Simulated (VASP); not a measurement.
# TiO (P1) in VASP: notebook

Runs on TiO. Level: r2SCAN. Tasks: single point.

Program: VASP 6.6.1. These are calculated values, not measurements. Logs are shortened: lines on timing, memory, paths and dates and some standing lists are left out, and cuts for length are marked.

### 1 The cell of the first run

The typed cell holds 4 atoms: a = 2.852 Å, b = 2.887 Å, c = 5.637 Å, α = 90.56°, β = 88.99°, γ = 120.34°.

### 2 Single point, r2SCAN

POSCAR

```
TiO
1.0
    2.8514707066     -0.0186689576      0.0252839089
   -1.4419031449      2.5007213170     -0.0140188111
    0.0493645122     -0.0031040501      5.6366670166
Ti O
2 2
Direct
    0.3630438548      0.6707408381      0.2568738809
    0.6864664936      0.3345497843      0.7217019283
    0.0198768609      0.0681682329     -0.0084931828
    0.0579966001      0.0243690062      0.4966656685
```

INCAR.step1

```
SYSTEM = TiO
  PREC = Accurate
  ENCUT = 520
  ISMEAR = 0
  SIGMA = 0.1
  LREAL = .False.
  LASPH = .True.
  NELM = 100
  NBANDS = 26
  GGA = PE
  ALGO = Normal
  EDIFF = 1E-4
  LWAVE = .True.
  LCHARG = .False.
```

INCAR.step2

```
SYSTEM = TiO
  PREC = Accurate
  ENCUT = 520
  EDIFF = 1E-7
  ISMEAR = 0
  SIGMA = 0.1
  LREAL = .False.
  LASPH = .True.
  NELM = 100
  ALGO = Normal
  ISIF = 2
  LWAVE = .False.
  LCHARG = .False.
  METAGGA = R2SCAN
  LMIXTAU = .True.
  NBANDS = 26
  ISTART = 1
```

KPOINTS

```
regular mesh
0
Gamma
  1 1 1
  0 0 0
```

Potentials or basis: VASP PAW PBE potentials, release 64 (Ti_sv, O).

On the command line:

```
> cat potpaw_PBE.64/Ti_sv/POTCAR potpaw_PBE.64/O/POTCAR > POTCAR
> cp INCAR.step1 INCAR
> mpirun -np 1 vasp_gam > vasp.out
> cp INCAR.step2 INCAR
> mpirun -np 1 vasp_gam > vasp.out
```

OUTCAR:

```text
SYSTEM = TiO
   PREC = Accurate
   ENCUT = 520
   EDIFF = 1E-7
   ISMEAR = 0
   LREAL = .False.
   LASPH = .True.
   NELM = 100
   ISIF = 2
   METAGGA = R2SCAN
   ISTART = 1

 ion  position               nearest neighbor table
   1  0.363  0.671  0.257-   4 2.11   4 2.11   3 2.12   4 2.20   3 2.20   3 2.39
   2  0.686  0.335  0.722-   4 2.01   4 2.10   4 2.14   3 2.15   3 2.23   3 2.38
   3  0.020  0.068  0.992-   1 2.12   2 2.15   1 2.20   2 2.23   2 2.38   1 2.39
   4  0.058  0.024  0.497-   2 2.01   2 2.10   1 2.11   1 2.11   2 2.14   1 2.20

  LATTYP: Found a triclinic cell.
 ALAT       =     2.8516439113
 B/A-ratio  =     1.7457107203
 C/A-ratio  =     2.8243230662
 COS(alpha) =     0.0009793617
 COS(beta)  =     0.3583358527
 COS(gamma) =     0.8657753108

  Lattice vectors:

 A1 = (  -2.8514707066,   0.0186689576,  -0.0252839089)
 A2 = (  -4.2933738515,   2.5193902746,  -0.0393027200)
 A3 = (  -2.8684996356,  -4.9610006687,  -5.6591972122)

Analysis of symmetry for initial positions (statically):
=====================================================================
 Subroutine PRICEL returns:
 Original cell was already a primitive cell.

 Routine SETGRP: Setting up the symmetry group for a
 triclinic supercell.

 Subroutine GETGRP returns: Found  1 space group operations
 (whereof  1 operations were pure point group operations)
 out of a pool of  2 trial point group operations.

The static configuration has the point symmetry C_1 .

Analysis of symmetry for dynamics (positions and initial velocities):
=====================================================================
 Subroutine PRICEL returns:
 Original cell was already a primitive cell.

 Routine SETGRP: Setting up the symmetry group for a
 triclinic supercell.

 Subroutine GETGRP returns: Found  1 space group operations
 (whereof  1 operations were pure point group operations)
 out of a pool of  2 trial point group operations.

The dynamic configuration has the point symmetry C_1 .

 Subroutine INISYM returns: Found  1 space group operations
 (whereof  1 operations are pure point group operations),
 and found     1 'primitive' translations

----------------------------------------------------------------------------------------

                                     Primitive cell

  volume of cell :      40.0387

  direct lattice vectors                    reciprocal lattice vectors
     2.851470707 -0.018668958  0.025283909     0.352051468  0.202974422 -0.002971402
    -1.441903145  2.500721317 -0.014018811     0.002626263  0.401400023  0.000198046
     0.049364512 -0.003104050  5.636667017    -0.001572635  0.000087847  0.177423627

  length of vectors
     2.851643911  2.886674265  5.636884028     0.406383663  0.401408663  0.177430618

  position of ions in fractional coordinates (direct lattice)
     0.363043855  0.670740838  0.256873881
     0.686466494  0.334549784  0.721701928
     0.019876861  0.068168233  0.991506817
     0.057996600  0.024369006  0.496665669

  ion indices of the primitive-cell ions
   primitive index   ion index
                 1           1
                 2           2
                 3           3
                 4           4

----------------------------------------------------------------------------------------

 KPOINTS: regular mesh

Automatic generation of k-mesh.
 Grid dimensions read from file:
 generate k-points for:    1    1    1

 Generating k-lattice:

  Cartesian coordinates                     Fractional coordinates (reciprocal lattice)
     0.352051468  0.202974422 -0.002971402     1.000000000 -0.000000000  0.000000000
     0.002626263  0.401400023  0.000198046    -0.000000000  1.000000000 -0.000000000
    -0.001572635  0.000087847  0.177423627     0.000000000 -0.000000000  1.000000000

  Length of vectors
     0.406383663  0.401408663  0.177430618

  Shift w.r.t. Gamma in fractional coordinates (k-lattice)
     0.000000000  0.000000000  0.000000000

 Subroutine IBZKPT returns following result:
 ===========================================

 Found      1 irreducible k-points:

 Following reciprocal coordinates:
            Coordinates               Weight
  0.000000  0.000000  0.000000      1.000000
   k-points           NKPTS =      1   k-points in BZ     NKDIM =      1   number of bands    NBANDS=     26
   number of dos      NEDOS =    301   number of ions     NIONS =      4
   total plane-waves  NPLWV =  24192
   dimension x,y,z NGX =    24 NGY =   24 NGZ =   42
   dimension x,y,z NGXF=    48 NGYF=   48 NGZF=   84
   ions per type =               2   2
   NGX,Y,Z   is equivalent  to a cutoff of  13.99, 13.82, 12.39 a.u.
   NGXF,Y,Z  is equivalent  to a cutoff of  27.98, 27.64, 24.77 a.u.
 SYSTEM =  TiO
   PREC   = accura    normal or accurate (medium, high low for compatibility)
   ISTART =      1    job   : 0-new  1-cont  2-samecut
   ICHARG =      0    charge: 1-file 2-atom 10-const
   ISPIN  =      1    spin polarized calculation?
   LNONCOLLINEAR =      F non collinear calculations
   LSORBIT =      F    spin-orbit coupling
   LASPH  =      T    aspherical Exc in radial PAW
   ENCUT  =  520.0 eV  38.22 Ry    6.18 a.u.   5.30  5.37 10.48*2*pi/ulx,y,z
   NELM   =    100;   NELMIN=  2; NELMDL=  0     # of ELM steps
   EDIFF  = 0.1E-06   stopping-criterion for ELM
   LREAL  =      F    real-space projection
   EDIFFG = 0.1E-05   stopping-criterion for IOM
   NSW    =      0    number of steps for IOM
   IBRION =     -1    ionic relax: 0-MD 1-quasi-New 2-CG
   NFREE  =      0    steps in history (QN), initial steepest desc. (CG)
   ISIF   =      2    stress and relaxation
   ISYM   =      2    0-nonsym 1-usesym 2-fastsym
   POTIM  = 0.5000    time-step for ionic-motion
   TEBEG  =    0.0;   TEEND  =   0.0 temperature during run
   PSTRESS=    0.0 pullay stress
   NELECT =      36.0000    total number of electrons
   NUPDOWN=      -1.0000    fix difference up-down
   EMIN   =  10.00;   EMAX   =-10.00  energy-range for DOS
   EFERMI =   0.00;   METHOD = LEGACY
   ISMEAR =     0;   SIGMA  =   0.10  broadening in eV -4-tet -1-fermi 0-gaus
   EFERMI_NEDOS =   21; number of points for ismear=-14 and -15
   IALGO  =     38    algorithm
   IMIX   =      4    mixing-type and parameters
     AMIX     =   0.40;   BMIX     =  1.00
     AMIX_MAG =   1.60;   BMIX_MAG =  1.00
  volume/ion in A,a.u.               =      10.01        67.55
  Fermi-wavevector in a.u.,A,eV,Ry     =   1.580092  2.985940 33.969524  2.496690
  Thomas-Fermi vector in A             =   2.680372
   LORBIT       =      0    0 simple, 1 ext, 2 COOP (PROOUT), +10 PAW based schemes
   METAGGA = R2SCAN    functional components
   LHFCALC =     F    Hartree Fock is set to
   AEXX    =    0.0000 exact exchange contribution
   IVDW    =     0    specifies the selected vdW correction
   LEPSILON=     F    determine dielectric tensor
   LRPA    =     F    only Hartree local field effects (RPA)
 non-spin polarized calculation
 Gauss-broadening in eV      SIGMA  =   0.10
  energy-cutoff  :      520.00
  volume of cell :       40.04
 maximum number of plane-waves:       542
 NGX is ok and might be reduce to    24
   NGX = 11   NGY = 11   NGZ = 21

 number of electron      36.0000004 magnetization

 Free energy of the ion-electron system (eV)
  ---------------------------------------------------
  ext. energy  EPLUGINS =         0.00000000
  ---------------------------------------------------
  free energy    TOTEN  =       -38.26975977 eV

  energy without entropy =      -38.26973238  energy(sigma->0) =      -38.26974608

 E-fermi :  11.2881     XC(G=0): -13.1597

 val. band max:       10.9995998982   @ k =   0.0000   0.0000   0.0000
 cond. band min:      11.5766070065   @ k =   0.0000   0.0000   0.0000
 fundamental gap:      0.5770071084
 Fermi energy:        11.2881033036

 k-point     1 :       0.0000    0.0000    0.0000
  band No.  band energies     occupation
      1     -48.5301      2.00000
      2     -48.2682      2.00000
      3     -24.2359      2.00000
      4     -23.6896      2.00000
      5     -23.5837      2.00000
      6     -23.4181      2.00000
[... 18 lines left out ...]
     25      13.8096      0.00000
     26      14.7887      0.00000

------------------------ aborting loop because EDIFF is reached ----------------------------------------

  FORCE on cell =-STRESS in cart. coord.  units (eV):
  Direction    XX          YY          ZZ          XY          YZ          ZX
  --------------------------------------------------------------------------------------
  -------------------------------------------------------------------------------------
  Total        8.6405859     27.7178101     -0.9462240     -3.5294956      0.6289350      1.3482948
  in kB      345.7590824   1109.1475466    -37.8638163   -141.2352328     25.1672737     53.9529582
  external PRESSURE =     472.3476042 kB  Pullay stress =       0.0000000 kB

 VOLUME and BASIS-vectors are now :
 -----------------------------------------------------------------------------
  energy-cutoff  :      520.00
  volume of cell :       40.04
      direct lattice vectors                 reciprocal lattice vectors
     2.851470707 -0.018668958  0.025283909     0.352051468  0.202974422 -0.002971402
    -1.441903145  2.500721317 -0.014018811     0.002626263  0.401400023  0.000198046
     0.049364512 -0.003104050  5.636667017    -0.001572635  0.000087847  0.177423627

 POSITION                                       TOTAL-FORCE (eV/Angst)
 -----------------------------------------------------------------------------------
      0.08075      1.66976      1.44769         0.497112     -2.501415     -2.124218
      1.51068      0.82156      4.08066         0.837046     -2.238672      1.742936
      0.00733      0.16702      5.58834        -0.365985      1.153995      0.075855
      0.15476      0.05832      2.80066        -0.968173      3.586093      0.305427
 -----------------------------------------------------------------------------------
    total drift:                               -0.002100     -0.001779      0.000861

  FREE ENERGIE OF THE ION-ELECTRON SYSTEM (eV)
  ---------------------------------------------------
  free  energy   TOTEN  =       -38.2697597716 eV

  energy  without entropy=      -38.2697323785  energy(sigma->0) =      -38.26974608
```

Wall time 19 s (1 thread of Intel Xeon 6975P-C (Granite Rapids), shared host); peak memory 0.16 GiB.

Results:

| Property | Result |
| --- | --- |
| Free energy | -38.2698 eV |
| Pressure | 47.2 GPa |
| Largest force | 3.727 eV/Å |
| Band gap on the k mesh | 0.58 eV |

Forces in eV/Å, atoms in the order of the input:
```
Ti   0.497 -2.501 -2.124
Ti   0.837 -2.239  1.743
O   -0.366  1.154  0.076
O   -0.968  3.586  0.305
```

Levels at points of the mesh, in eV from the valence-band top:
```csv
k point,band 16,band 17,band 18,band 19,band 20,band 21
"(0.00, 0.00, 0.00)",-4.00,-1.63,0.00,0.58,0.72,1.37
```

Caveat: the k points lie up to 2.55 Å⁻¹ apart; the PAW data sets were made with another functional, which shifts forces and pressure a little. A k mesh can miss the band edges.

### 3 Single point, r2SCAN

POSCAR is that of step 2.

INCAR.step1

```
PREC = Accurate
ENCUT = 520
ISMEAR = 0
SIGMA = 0.1
LREAL = F
LASPH = T
NELM = 80
NBANDS = 26
GGA = PE
ALGO = Normal
EDIFF = 1E-4
LWAVE = T
LCHARG = F
```

INCAR.step2

```
PREC = Accurate
ENCUT = 520
EDIFF = 1E-7
ISMEAR = 0
SIGMA = 0.1
LREAL = F
LASPH = T
NELM = 80
ALGO = Normal
ISIF = 2
LWAVE = F
LCHARG = T
METAGGA = R2SCAN
LMIXTAU = T
LELF = T
LVHAR = T
NBANDS = 26
ISTART = 1
```

KPOINTS

```
regular mesh
0
Gamma
  4 4 1
```

Potentials or basis: VASP PAW PBE potentials, release 64 (Ti_sv, O).

On the command line:

```
> cat potpaw_PBE.64/Ti_sv/POTCAR potpaw_PBE.64/O/POTCAR > POTCAR
> cp INCAR.step1 INCAR
> mpirun -np 1 vasp_std > vasp.out
> cp INCAR.step2 INCAR
> mpirun -np 1 vasp_std > vasp.out
```

Wall time 31 s (1 thread of Intel Xeon 6975P-C (Granite Rapids), shared host); peak memory 0.16 GiB.

Results (log left out):

| Quantity | Value |
| --- | --- |
| Free energy | -47.9710 eV |
| Pressure | -2.9 GPa |
| Largest force | 3.121 eV/Å |
| Band gap on the k mesh | 0.11 eV, indirect (least direct gap 0.41 eV) |

Forces in eV/Å, atoms in the order of the input:
```
Ti   0.061  0.400 -2.220
Ti   0.113  0.558  3.068
O    0.503 -0.637 -0.134
O   -0.677 -0.321 -0.715
```

Stress tensor (GPa, compression positive):
```
-3.85  1.35 -0.35
 1.35 -5.99  1.24
-0.35  1.24  1.16
```

Levels at points of the mesh, in eV from the valence-band top:
```
           k point  band 14  band 15  band 16  band 17  band 18  band 19  band 20  band 21  band 22  band 23
(0.00, 0.00, 0.00)    -5.45    -4.66    -4.60    -1.89    -0.30     0.11     0.34     1.10     1.21     1.47
(0.50, 0.00, 0.00)    -7.27    -5.86    -5.23    -2.46    -0.02     1.00     1.85     2.13     2.50     2.90
(0.00, 0.50, 0.00)    -7.20    -5.83    -5.04    -2.64     0.00     1.09     1.86     2.19     2.50     2.85
(0.50, 0.50, 0.00)    -7.16    -5.87    -5.14    -2.51     0.00     1.05     1.91     2.18     2.46     2.84
```

Caveat: the k points lie up to 1.11 Å⁻¹ apart; the PAW data sets were made with another functional, which shifts forces and pressure a little. A k mesh can miss the band edges.
